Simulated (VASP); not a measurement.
Wanted: the native input for a VASP 6.6.1 run.

```
Task                   : single point
Functional             : PBE
Potentials or basis    : VASP PAW PBE potentials, release 64 (Ca_sv, H)
Cutoff                 : 500 eV
k mesh                 : 6 × 6 × 4
Occupations            : gaussian, width 0.1 eV
Spin                   : no spin polarisation
Dipole correction      : no
Further INCAR settings : ALGO = Normal; EDIFF = 1e-06; NBANDS = 15
```

The structure of CaH4 lies in POSCAR:

```
CaH4
1.0
    2.5179152800     -2.5113600800      0.0000000000
    2.5179152800      2.5113600800      0.0000000000
   -2.4862866900      0.0000000000      4.3578920900
Ca H
1 4
Direct
    0.0000000000      0.0000000000      0.0000000000
    0.3939076400      0.3939076400      0.7693074300
    0.6060923600      0.6060923600      0.2306925700
    0.7581413900      0.2418586100      0.5000000000
    0.2418586100      0.7581413900      0.5000000000
```

The cell was generated, and may not be a known phase.

These files were run (other wordings do the same):

INCAR

```
PREC = Accurate ; ENCUT = 500
EDIFF = 1E-6 ; ISMEAR = 0
SIGMA = 0.1 ; LREAL = False
LASPH = True ; NELM = 120
ALGO = Normal ; ISIF = 2
LWAVE = False ; LCHARG = False
GGA = PE ; NBANDS = 15
GGA_COMPAT = False
```

KPOINTS

```
regular mesh
0
Gamma
  6 6 4
```

Potentials or basis: VASP PAW PBE potentials, release 64 (Ca_sv, H).

Command:

```console
$ cat potpaw_PBE.64/Ca_sv/POTCAR potpaw_PBE.64/H/POTCAR > POTCAR
$ mpirun -np 1 vasp_std > vasp.out
```

Results of the run:

```json
{"Pressure": "-11.7 GPa", "Largest force": "0.478 eV/Å", "Band gap on the k mesh": "zero (bands 7 and 8 overlap by 1.50 eV)"}
```

Caveat: the k points lie up to 0.36 Å⁻¹ apart, too coarse for converged energies and pressures of a metal.

It used 36 s of CPU time on 1 thread of Intel(R) Xeon(R) Processor (Emerald Rapids) (shared host).
